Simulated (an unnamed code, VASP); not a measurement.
# One calculation of Mg, two programs

```
Mg
1.0
     5.71171   -1.54379   -0.01214
     5.71171    1.54379   -0.01214
    -2.06031    0.00000    7.03434
Mg
2
Direct
  0.05659 0.05659 0.61247
  0.38212 0.38212 0.26660
```

Alike in both runs: task single point; functional PBE; k mesh 6 × 6 × 4; occupations gaussian, width 0.1 eV; no spin polarisation.

```csv
,VASP,unnamed code
version,VASP 6.6.1,unnamed code
potentials or method,"VASP PAW PBE potentials, release 64 (Mg), cutoff 520 eV","scalar-relativistic, plane waves, PAW"
valence electrons in the cell,4,20
```

|  | VASP | unnamed code | unnamed code less VASP |
| --- | --- | --- | --- |
| gap on the k mesh at the Fermi level (eV) | none | none | - |
| pressure (GPa) | -0.6 | -0.6 | +0.01 |
| traceless stress, the component that is largest in VASP (GPa) | 1.11 | 1.13 | +0.021 |
| rms of the force components (eV/Å) | 0.056 | 0.054 | -0.0010 |

Atom by atom the forces differ by 0.001 eV/Å (rms over components). A gap of «none» marks a metal or a gap that the smearing closes. VASP's potentials hold 4 valence electrons a cell and the unnamed code's 20, so a difference there can come from the potentials and not from the codes.

Run times:

- unnamed code: 1.4 s of wall time on 2 threads of an Arm Neoverse V2, started by `dft run input.yaml --threads 2 --pin off --max-ram 5120MiB --backend cpu --events-out ev --progress --plain --runs-dir out`.

Each run was timed once on a host shared with other jobs, which can slow it. A time includes anything else that the run computed. The unnamed code was a development build.
